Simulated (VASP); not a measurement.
Input of a VASP 6.6.1 run:

The input POSCAR:

```
CeHO2
1.0
    2.6757270000      4.2961060000      0.0000000000
    2.6757270000     -4.2961060000      0.0000000000
    0.0000000000      0.0000000000     -4.4175180000
H O Ce
2 4 2
Direct
    0.0000000000      0.0000000000      0.0000000000
    0.0000000000      0.0000000000      0.5000000000
    0.3330000000      0.1670000000      0.7500000000
    0.6670000000      0.8330000000      0.2500000000
    0.1670000000      0.3330000000      0.2500000000
    0.8330000000      0.6670000000      0.7500000000
    0.3440000000      0.6560000000      0.7500000000
    0.6560000000      0.3440000000      0.2500000000
```

File INCAR.step1:

```
SYSTEM = CeHO2
  PREC = Accurate
  ENCUT = 800
  ISMEAR = 0
  SIGMA = 0.2682
  LREAL = .FALSE.
  LASPH = .TRUE.
  NELM = 200
  NELECT = 52.0
  NBANDS = 35
  GGA = PE
  ALGO = Normal
  EDIFF = 1E-5
  LWAVE = .TRUE.
  LCHARG = .FALSE.
  GGA_COMPAT = .FALSE.
  LMAXMIX = 6
```

The input INCAR.step2:

```
SYSTEM = CeHO2
  PREC = Accurate
  ENCUT = 800
  EDIFF = 1E-6
  ISMEAR = 0
  SIGMA = 0.2682
  LREAL = .FALSE.
  LASPH = .TRUE.
  NELM = 200
  ALGO = Normal
  ISIF = 2
  LWAVE = .FALSE.
  LCHARG = .FALSE.
  METAGGA = R2SCAN
  LMIXTAU = .TRUE.
  NELECT = 52.0
  NBANDS = 35
  ISTART = 1
  GGA_COMPAT = .FALSE.
  LMAXMIX = 6
```

File KPOINTS:

```
Automatic mesh
0
G
  4 4 5
  0 0 0
```

Potentials or basis: VASP PAW PBE potentials, release 64 (H, O, Ce).

Command:

```bash
$ cat potpaw_PBE.64/H/POTCAR potpaw_PBE.64/O/POTCAR potpaw_PBE.64/Ce/POTCAR > POTCAR
$ cp INCAR.step1 INCAR
$ mpirun -np 1 vasp_std > vasp.out
$ cp INCAR.step2 INCAR
$ mpirun -np 1 vasp_std > vasp.out
```

(1) Predict the largest force.

Answers

(1) 1.589 eV/Å.

Caveat: the cell carries a net charge on a neutralising background, which shifts energy and pressure; so wide a smearing shifts energies and pressures; the PAW data sets were made with another functional, which shifts forces and pressure a little; the run has no spin polarisation.

Timing: the r2SCAN single point behind this (8 atoms in its input) took 11 min of wall time on one MPI rank of Intel Xeon Platinum 8375C (Ice Lake). The host was shared, so the time is rough.
